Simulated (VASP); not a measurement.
# Cd4Te3Se in VASP: a series of runs, part 2 of 2

VASP 6.6.1.

**3. Single point, PBEsol**

Contents of INCAR:

```
PREC     = Accurate       # precision mode
ENCUT    = 400            # plane-wave cutoff, eV
EDIFF    = 1E-6           # SCF threshold, eV
ISMEAR   = -1             # smearing method
SIGMA    = 0.1362         # smearing width, eV
LREAL    = F              # projectors in reciprocal space
LASPH    = T              # aspherical terms in the spheres
NELM     = 120            # most SCF steps
ALGO     = Normal         # electronic algorithm
ISIF     = 2              # what is computed and relaxed
LWAVE    = F              # write WAVECAR
LCHARG   = F              # write CHGCAR
GGA      = PS             # functional
ISYM     = 0            
NBANDS   = 86             # bands
GGA_COMPAT= F
```

Contents of KPOINTS:

```
Automatic mesh
0
Gamma
  1 1 1
  0.25 0.25 0.25
```

Contents of POSCAR:

```
Cd4Te3Se
1.0
    8.6414990000      0.0324630000      0.1037470000
    0.0324630000      8.2484300000      0.2550010000
    0.1037470000      0.2550010000      8.4862870000
Cd Te Se
8 6 2
Direct
    0.6494327560      0.6925748568      0.9854205990
    0.5762509551      0.6847076494      0.4247475435
    0.2369929929      0.2969852634      0.3583646357
    0.9510214369      0.2268975554      0.0514562229
    0.8257719200      0.5555441223      0.7378251919
    0.2696748433      0.0665287065      0.9141892276
    0.4636151664      0.1268502278      0.6132424442
    0.1871751541      0.7097561357      0.9486469895
    0.7520553568      0.2337319753      0.7982760453
    0.0766605761      0.8767783095      0.2515239409
    0.0125857240      0.5058773827      0.3162036625
    0.3249464388      0.3890349497      0.8201917376
    0.7294945343      0.9312423589      0.1558386368
    0.4190198171      0.5346436315      0.2111630552
    0.3061427653      0.9733441421      0.4297852379
    0.7160955503      0.8450240618      0.6658505957
```

Potentials or basis: VASP PAW PBE potentials, release 64 (Cd, Te, Se).

On the command line:

```console
$ cat potpaw_PBE.64/Cd/POTCAR potpaw_PBE.64/Te/POTCAR potpaw_PBE.64/Se/POTCAR > POTCAR
$ mpirun -np 1 vasp_std > vasp.out
```

OUTCAR:

```text
PREC = Accurate
   ENCUT = 400
   EDIFF = 1E-6
   ISMEAR = -1
   LREAL = F
   LASPH = T
   NELM = 120
   ISIF = 2
   GGA = PS
   ISYM = 0

 ion  position               nearest neighbor table
   1  0.649  0.693  0.985-  13 2.62   5 2.85  16 2.97  14 2.98   2 3.76
   2  0.576  0.685  0.425-  14 2.66  16 2.81  13 3.23   5 3.57   1 3.76
   3  0.237  0.297  0.358-  11 2.60  14 2.75  15 2.77   7 3.21   4 3.71
   4  0.951  0.227  0.051-   9 2.78  13 3.18   6 3.27  11 3.37  10 3.44   3 3.71
   5  0.826  0.556  0.738-  16 2.61   9 2.75   1 2.85   2 3.57
   6  0.270  0.067  0.914-  12 2.77   8 3.03   7 3.04   4 3.27  10 3.56
   7  0.464  0.127  0.613-  15 2.50   6 3.04  12 3.09   9 3.14  16 3.20   3 3.21
   8  0.187  0.710  0.949-   6 3.03  10 3.12  12 3.14  14 3.29
   9  0.752  0.234  0.798-   5 2.75   4 2.78   7 3.14
  10  0.077  0.877  0.252-  15 2.68   8 3.12  11 3.13  13 3.15   4 3.44   6 3.56
  11  0.013  0.506  0.316-   3 2.60  10 3.13   4 3.37  14 3.61
  12  0.325  0.389  0.820-   6 2.77   7 3.09   8 3.14
  13  0.729  0.931  0.156-   1 2.62  10 3.15   4 3.18   2 3.23
  14  0.419  0.535  0.211-   2 2.66   3 2.75   1 2.98   8 3.29  11 3.61
  15  0.306  0.973  0.430-   7 2.50  10 2.68   3 2.77
  16  0.716  0.845  0.666-   5 2.61   2 2.81   1 2.97   7 3.20

IMPORTANT INFORMATION: All symmetrisations will be switched off!
[... 160 lines left out ...]
      4      -9.8076      2.00000
      5      -9.5125      2.00000
      6      -9.3241      2.00000
[... 76 lines left out ...]
     83       4.3595      0.00000
     84       4.5862      0.00000
 [bands above 84 left out]

------------------------ aborting loop because EDIFF is reached ----------------------------------------

  FORCE on cell =-STRESS in cart. coord.  units (eV):
  Direction    XX          YY          ZZ          XY          YZ          ZX
  --------------------------------------------------------------------------------------
  -------------------------------------------------------------------------------------
  Total       -3.9371388    -10.2540763     -8.8220056      1.9033657      0.8179905      0.4798871
  in kB      -10.4396477    -27.1895277    -23.3922742      5.0469309      2.1689692      1.2724601
  external PRESSURE =     -20.3404832 kB  Pullay stress =       0.0000000 kB

 VOLUME and BASIS-vectors are now :
 -----------------------------------------------------------------------------
  energy-cutoff  :      400.00
  volume of cell :      604.23
      direct lattice vectors                 reciprocal lattice vectors
     8.641499000  0.032463000  0.103747000     0.115739051 -0.000412149 -0.001402555
     0.032463000  8.248430000  0.255001000    -0.000412149  0.121349387 -0.003641340
     0.103747000  0.255001000  8.486287000    -0.001402555 -0.003641340  0.117963729

 POSITION                                       TOTAL-FORCE (eV/Angst)
 -----------------------------------------------------------------------------------
      5.73679      5.98502      8.60655        -0.663447     -0.358712     -0.407498
      5.04597      5.77478      3.83891         0.670975      1.159257      0.467578
      2.09479      2.54874      3.14150         0.387791     -1.449490      0.369901
      8.23096      1.91554      0.59320         0.288747     -0.113567      0.685097
      7.23049      4.79732      6.48873         0.005545     -0.393391     -0.604109
      2.42740      0.79063      7.80302        -0.170364     -0.579064      0.215719
[... 8 lines left out ...]
      2.72172      8.14810      3.92725         0.197641     -0.016026     -0.282991
      6.28465      7.16316      5.94037        -0.358167     -0.648589      0.038683
 -----------------------------------------------------------------------------------
    total drift:                               -0.001672     -0.001347     -0.000670

  FREE ENERGIE OF THE ION-ELECTRON SYSTEM (eV)
  ---------------------------------------------------
  free  energy   TOTEN  =       -35.8493178631 eV

  energy  without entropy=      -35.5210006200  energy(sigma->0) =      -35.68515924
```

OSZICAR:

```text
N       E                     dE             d eps       ncg     rms          rms(c)
DAV:   1     0.831449728229E+03    0.83145E+03   -0.54476E+04   172   0.117E+03
DAV:   2     0.211479225083E+02   -0.81030E+03   -0.77728E+03   186   0.308E+02
DAV:   3    -0.375492058983E+02   -0.58697E+02   -0.57528E+02   192   0.799E+01
DAV:   4    -0.389588264886E+02   -0.14096E+01   -0.14027E+01   200   0.104E+01
DAV:   5    -0.389812630055E+02   -0.22437E-01   -0.22427E-01   192   0.140E+00    0.167E+01
DAV:   6    -0.359528275936E+02    0.30284E+01   -0.62192E+00   184   0.132E+01    0.130E+01
DAV:   7    -0.358881510478E+02    0.64677E-01   -0.20290E+00   192   0.424E+00    0.491E+00
DAV:   8    -0.358519692891E+02    0.36182E-01   -0.19047E-01   192   0.233E+00    0.174E+00
DAV:   9    -0.358482959331E+02    0.36734E-02   -0.39461E-02   184   0.939E-01    0.369E-01
DAV:  10    -0.358488927446E+02   -0.59681E-03   -0.34851E-03   192   0.258E-01    0.193E-01
DAV:  11    -0.358491696598E+02   -0.27692E-03   -0.72684E-04   184   0.107E-01    0.833E-02
DAV:  12    -0.358492657515E+02   -0.96092E-04   -0.12988E-04   192   0.416E-02    0.460E-02
DAV:  13    -0.358493104090E+02   -0.44658E-04   -0.60833E-05   184   0.246E-02    0.142E-02
DAV:  14    -0.358493140919E+02   -0.36828E-05   -0.81885E-06   168   0.130E-02    0.825E-03
DAV:  15    -0.358493165513E+02   -0.24594E-05   -0.43837E-06   144   0.523E-03    0.320E-03
DAV:  16    -0.358493176130E+02   -0.10617E-05   -0.97977E-07   128   0.284E-03    0.164E-03
DAV:  17    -0.358493178631E+02   -0.25013E-06   -0.27372E-07   104   0.143E-03
   1 F= -.35849318E+02 E0= -.35685159E+02  d E =-.328317E+00
```

It took 74 s on 1 thread of Intel Xeon (Emerald Rapids), shared host; peak memory 0.41 GiB.

What came out:

| Quantity | Value |
| --- | --- |
| Free energy | -35.8493 eV |
| Pressure | -2.0 GPa |
| Largest force | 1.545 eV/Å |

Forces on the atoms (eV/Å):
```
Cd  -0.663 -0.359 -0.407
Cd   0.671  1.159  0.468
Cd   0.388 -1.449  0.370
Cd   0.289 -0.114  0.685
Cd   0.006 -0.393 -0.604
Cd  -0.170 -0.579  0.216
Cd   0.645  0.358  1.084
Cd   0.410 -0.050  0.140
Te   0.326  0.417 -0.331
Te  -0.833  0.932 -0.819
Te  -1.418 -0.054 -0.373
Te  -0.448  0.288 -0.165
Te   0.286  0.278  1.050
Te   0.672  0.231 -1.070
Se   0.198 -0.016 -0.283
Se  -0.358 -0.649  0.039
```

Stress tensor (GPa, compression positive):
```
-1.04  0.50  0.13
 0.50 -2.72  0.22
 0.13  0.22 -2.34
```

Caveat: the k points lie up to 0.76 Å⁻¹ apart; the atoms stand as in a frame of molecular dynamics; the PAW data sets were made with another functional, which shifts forces and pressure a little; spin-orbit coupling is left out, which moves the levels of the heavy elements.

**4. Single point, PBEsol**

Contents of INCAR:

```
PREC = Accurate
ENCUT = 400
EDIFF = 1E-6
ISMEAR = -1
SIGMA = 0.1362
LREAL = F
LASPH = T
NELM = 120
ALGO = Normal
ISIF = 2
LWAVE = F
LCHARG = F
GGA = PS
NBANDS = 86
ISYM = 0
GGA_COMPAT = F
```

KPOINTS is that of step 3.

Contents of POSCAR:

```
Cd4Te3Se
1.0
    8.6414990000      0.0324630000      0.1037470000
    0.0324630000      8.2484300000      0.2550010000
    0.1037470000      0.2550010000      8.4862870000
Cd Te Se
8 6 2
Direct
    0.6317427248      0.7142280665      0.9598531980
    0.5899712649      0.6720946279      0.4352385736
    0.2621977327      0.2846364938      0.3667518175
    0.9271197449      0.1980684414      0.0742359358
    0.8416549023      0.5333650095      0.7476300552
    0.2757002557      0.0877335988      0.9255826217
    0.4699303445      0.1342557381      0.6205293068
    0.1822759691      0.7377550815      0.9383948636
    0.7348626751      0.2213844906      0.7873878100
    0.0720031343      0.9027151248      0.2302345692
    0.0016756182      0.5049358216      0.3391077889
    0.3101007769      0.4089509686      0.7944390838
    0.7194772882      0.9291557369      0.1851190924
    0.4466651818      0.5659435505      0.1978664705
    0.3028896591      0.9203835593      0.4679547579
    0.6918639577      0.8793332468      0.7015866106
```

Potentials or basis: VASP PAW PBE potentials, release 64 (Cd, Te, Se).

On the command line:

```console
$ cat potpaw_PBE.64/Cd/POTCAR potpaw_PBE.64/Te/POTCAR potpaw_PBE.64/Se/POTCAR > POTCAR
$ mpirun -np 1 vasp_std > vasp.out
```

OUTCAR:

```text
PREC = Accurate
   ENCUT = 400
   EDIFF = 1E-6
   ISMEAR = -1
   LREAL = F
   LASPH = T
   NELM = 120
   ISIF = 2
   GGA = PS
   ISYM = 0

 ion  position               nearest neighbor table
   1  0.632  0.714  0.960-  16 2.55  14 2.78  13 2.81   5 2.98
   2  0.590  0.672  0.435-  14 2.59  16 3.07  13 3.10  15 3.22   5 3.60
   3  0.262  0.285  0.367-  11 2.89   7 3.04  14 3.09  15 3.10
   4  0.927  0.198  0.074-  13 2.96   9 2.98  10 2.98   6 3.38  11 3.56
   5  0.842  0.533  0.748-   9 2.74   1 2.98  16 3.13   2 3.60  11 3.72
   6  0.276  0.088  0.926-  12 2.83   8 3.00   7 3.06   4 3.38  10 3.39
   7  0.470  0.134  0.621-  15 2.70   9 2.84  16 2.90   3 3.04   6 3.06  12 3.08
   8  0.182  0.738  0.938-   6 3.00  10 3.03  12 3.22  14 3.45
   9  0.735  0.221  0.787-   5 2.74   7 2.84   4 2.98  16 2.99
  10  0.072  0.903  0.230-  15 2.88   4 2.98   8 3.03  13 3.08   6 3.39  11 3.41
  11  0.002  0.505  0.339-   3 2.89  10 3.41   4 3.56   5 3.72
  12  0.310  0.409  0.794-   6 2.83   7 3.08   8 3.22
  13  0.719  0.929  0.185-   1 2.81   4 2.96  10 3.08   2 3.10
  14  0.447  0.566  0.198-   2 2.59   1 2.78   3 3.09   8 3.45
  15  0.303  0.920  0.468-   7 2.70  10 2.88   3 3.10   2 3.22
[... 161 lines left out ...]
      2     -11.2458      2.00000
      3     -10.1179      2.00000
      4      -9.8184      2.00000
      5      -9.5971      2.00000
      6      -9.1784      2.00000
[... 76 lines left out ...]
     83       4.2481      0.00000
     84       4.7125      0.00000
 [bands above 84 left out]

------------------------ aborting loop because EDIFF is reached ----------------------------------------

  FORCE on cell =-STRESS in cart. coord.  units (eV):
  Direction    XX          YY          ZZ          XY          YZ          ZX
  --------------------------------------------------------------------------------------
  -------------------------------------------------------------------------------------
  Total      -10.3409915    -14.3827377    -11.1836642      3.2246539     -0.9760657     -1.4565225
  in kB      -27.4199904    -38.1370133    -29.6544064      8.5504353     -2.5881185     -3.8620893
  external PRESSURE =     -31.7371367 kB  Pullay stress =       0.0000000 kB

 VOLUME and BASIS-vectors are now :
 -----------------------------------------------------------------------------
  energy-cutoff  :      400.00
  volume of cell :      604.23
      direct lattice vectors                 reciprocal lattice vectors
     8.641499000  0.032463000  0.103747000     0.115739051 -0.000412149 -0.001402555
     0.032463000  8.248430000  0.255001000    -0.000412149  0.121349387 -0.003641340
     0.103747000  0.255001000  8.486287000    -0.001402555 -0.003641340  0.117963729

 POSITION                                       TOTAL-FORCE (eV/Angst)
 -----------------------------------------------------------------------------------
      5.58197      6.15653      8.39326        -0.163047      0.047996      0.242910
      5.16521      5.67386      3.92615         0.828447      1.317348      1.164811
      2.31307      2.44984      3.21215        -0.326851      0.116834      0.047575
      8.02584      1.68278      0.77668        -0.059302      0.298663      0.320721
      7.36804      4.61739      6.56793         0.159526      0.438716     -0.645039
      2.48134      0.96864      7.90573        -0.075422     -0.193713      0.164644
[... 8 lines left out ...]
      2.69585      7.72088      4.23732         0.088032      0.921019     -0.366652
      6.08007      7.45448      6.24988         0.282648     -1.120070     -0.707229
 -----------------------------------------------------------------------------------
    total drift:                               -0.001515      0.000357      0.000562

  FREE ENERGIE OF THE ION-ELECTRON SYSTEM (eV)
  ---------------------------------------------------
  free  energy   TOTEN  =       -35.6251687276 eV

  energy  without entropy=      -35.3184840291  energy(sigma->0) =      -35.47182638
```

OSZICAR:

```text
N       E                     dE             d eps       ncg     rms          rms(c)
DAV:   1     0.830559766537E+03    0.83056E+03   -0.54388E+04   172   0.117E+03
DAV:   2     0.209958872497E+02   -0.80956E+03   -0.77644E+03   186   0.307E+02
DAV:   3    -0.374214379264E+02   -0.58417E+02   -0.57144E+02   192   0.798E+01
DAV:   4    -0.388158780418E+02   -0.13944E+01   -0.13868E+01   200   0.104E+01
DAV:   5    -0.388380199375E+02   -0.22142E-01   -0.22138E-01   184   0.137E+00    0.159E+01
DAV:   6    -0.357174199709E+02    0.31206E+01   -0.63673E+00   178   0.126E+01    0.121E+01
DAV:   7    -0.356632198877E+02    0.54200E-01   -0.17381E+00   184   0.397E+00    0.509E+00
DAV:   8    -0.356290227987E+02    0.34197E-01   -0.17540E-01   184   0.223E+00    0.159E+00
DAV:   9    -0.356241280023E+02    0.48948E-02   -0.34739E-02   192   0.929E-01    0.402E-01
DAV:  10    -0.356247783254E+02   -0.65032E-03   -0.50403E-03   184   0.230E-01    0.195E-01
DAV:  11    -0.356250066116E+02   -0.22829E-03   -0.60854E-04   192   0.936E-02    0.107E-01
DAV:  12    -0.356251139699E+02   -0.10736E-03   -0.20594E-04   184   0.436E-02    0.524E-02
DAV:  13    -0.356251602970E+02   -0.46327E-04   -0.44918E-05   184   0.207E-02    0.116E-02
DAV:  14    -0.356251653459E+02   -0.50488E-05   -0.53757E-06   152   0.907E-03    0.646E-03
DAV:  15    -0.356251681070E+02   -0.27611E-05   -0.24093E-06   136   0.393E-03    0.257E-03
DAV:  16    -0.356251687276E+02   -0.62065E-06   -0.52442E-07   104   0.190E-03
   1 F= -.35625169E+02 E0= -.35471826E+02  d E =-.306685E+00
```

stdout:

```text
POSCAR found type information on POSCAR CdTeSe
 POSCAR found :  3 types and      16 ions
 scaLAPACK will be used
 -----------------------------------------------------------------------------
|                                                                             |
|                                                                             |
|     You enforced a specific xc type in the INCAR file but a different       |
|     I HOPE YOU KNOW WHAT YOU ARE DOING!                                     |
|                                                                             |
 -----------------------------------------------------------------------------

 LDA part: xc-table for (Slater+PW92), standard interpolation
 POSCAR, INCAR and KPOINTS ok, starting setup
 FFT: planning ... GRIDC
 FFT: planning ... GRID_SOFT
 FFT: planning ... GRID
 WAVECAR not read
 entering main loop
```

It took 90 s on 1 thread of Intel Xeon (Emerald Rapids), shared host; peak memory 0.4 GiB.

Results:

* Free energy: -35.6252 eV
* Pressure: -3.2 GPa
* Largest force: 1.944 eV/Å

Forces in eV/Å, atoms in the order of the input:
```
Cd  -0.163  0.048  0.243
Cd   0.828  1.317  1.165
Cd  -0.327  0.117  0.048
Cd  -0.059  0.299  0.321
Cd   0.160  0.439 -0.645
Cd  -0.075 -0.194  0.165
Cd  -0.336 -0.192  0.095
Cd   0.288 -0.361  0.018
Te   0.668  0.074  0.336
Te  -0.063  0.241 -0.019
Te   0.017 -0.633 -0.203
Te  -0.444  0.204  0.007
Te   0.203  0.044  0.445
Te  -1.067 -1.203 -0.902
Se   0.088  0.921 -0.367
Se   0.283 -1.120 -0.707
```

Stress tensor (GPa, compression positive):
```
-2.74  0.86 -0.39
 0.86 -3.81 -0.26
-0.39 -0.26 -2.97
```

Caveat: the k points lie up to 0.76 Å⁻¹ apart; the atoms stand as in a frame of molecular dynamics; the PAW data sets were made with another functional, which shifts forces and pressure a little; spin-orbit coupling is left out, which moves the levels of the heavy elements.

**5. Single point, PBEsol**

Contents of INCAR:

```
  PREC = Accurate
  ENCUT = 400
  EDIFF = 1E-6
  ISMEAR = -1
  SIGMA = 0.05
  LREAL = F
  LASPH = T
  NELM = 120
  ALGO = Normal
  ISIF = 2
  LWAVE = F
  LCHARG = F
  GGA = PS
  NBANDS = 86
  ISYM = 0
  GGA_COMPAT = F
```

KPOINTS is that of step 4.

Contents of POSCAR:

```
Cd4Te3Se
1.0
    8.6414990000      0.0324630000      0.1037470000
    0.0324630000      8.2484300000      0.2550010000
    0.1037470000      0.2550010000      8.4862870000
Cd Te Se
8 6 2
Direct
    0.6262202354      0.7098303264      0.9914912242
    0.5565854756      0.7245363397      0.4264465055
    0.2188174804      0.2825758791      0.3930108905
    0.8936831148      0.2352064492      0.0789974671
    0.8403832063      0.5559839669      0.7239964069
    0.2585055071      0.0456072823      0.9618145046
    0.4708450727      0.1255365204      0.6619611496
    0.2253508918      0.7270363621      0.9509644821
    0.7752201470      0.2367712468      0.7733772533
    0.0709702300      0.9098807646      0.2494276409
    0.9993885084      0.4737486148      0.2599776640
    0.2721849937      0.3730891310      0.8130457433
    0.7326151357      0.9412652870      0.1973140654
    0.4517057519      0.5177928379      0.2040356627
    0.3585324804      1.0086436873      0.4058655077
    0.6949590628      0.8236703349      0.6985950773
```

On the command line:

```console
$ cat potpaw_PBE.64/Cd/POTCAR potpaw_PBE.64/Te/POTCAR potpaw_PBE.64/Se/POTCAR > POTCAR
$ mpirun -np 1 vasp_std > vasp.out
```

Wall time 2 min (1 thread of Intel Xeon 8481C, shared host); peak memory 0.4 GiB.

It converged, with:

```yaml
Free_energy: -38.3051 eV
Pressure: -2.4 GPa
Largest_force: 1.250 eV/Å
```

Forces on the atoms (eV/Å):
```
Cd  -0.125  0.240 -0.056
Cd   0.208  0.135  0.149
Cd  -0.132  0.198  0.002
Cd  -0.119 -0.024  0.206
Cd   0.122 -0.467 -0.212
Cd  -0.122  0.787 -0.059
Cd   0.117  0.243  0.504
Cd   0.107 -1.206  0.314
Te   0.288 -0.196 -0.167
Te  -0.184  0.625 -0.212
Te  -0.272 -0.018 -0.162
Te  -0.210 -0.283 -0.085
Te   0.316  0.010  0.033
Te  -0.101  0.305 -0.098
Se   0.270 -0.299  0.044
Se  -0.163 -0.051 -0.202
```

Stress tensor (GPa, compression positive):
```
-2.07  0.20 -0.46
 0.20 -1.81 -0.15
-0.46 -0.15 -3.32
```

Levels at points of the mesh, in eV from the Fermi level:
| k point | band 68 | band 69 | band 70 | band 71 | band 72 | band 73 | band 74 | band 75 | band 76 | band 77 |
| --- | --- | --- | --- | --- | --- | --- | --- | --- | --- | --- |
| (0.25, 0.25, 0.25) | -1.06 | -0.92 | -0.79 | -0.52 | -0.48 | 0.46 | 1.11 | 1.16 | 1.32 | 1.62 |

Caveat: the k points lie up to 0.76 Å⁻¹ apart; the atoms stand as in a frame of molecular dynamics; the PAW data sets were made with another functional, which shifts forces and pressure a little; spin-orbit coupling is left out, which moves the levels of the heavy elements.

**6. Overview**

| cell | smearing | pressure (GPa) | largest force (eV/Å) |
| --- | --- | --- | --- |
| as given, atomic positions A | fermi-dirac 0.1896 eV | -2.2 | 2.87 |
| as given, atomic positions B | fermi-dirac 0.1362 eV | -2.0 | 1.55 |
| as given, atomic positions C | fermi-dirac 0.1362 eV | -3.2 | 1.94 |
| as given, atomic positions D | fermi-dirac 0.05 eV | -2.4 | 1.25 |

Alike in all rows: task single point; level PBEsol; potentials or basis VASP PAW PBE potentials, release 64 (Cd, Te, Se); no spin polarisation; k mesh 1 × 1 × 1, shifted; cutoff (eV) 400.

Caveats: all runs use coarse meshes; the atoms stand as in a frame of molecular dynamics; the PAW data sets were made with another functional, which shifts forces and pressure a little; spin-orbit coupling is left out, which moves the levels of the heavy elements.

Total energies depend on the potentials used, so only differences within one code and one set of settings carry meaning.
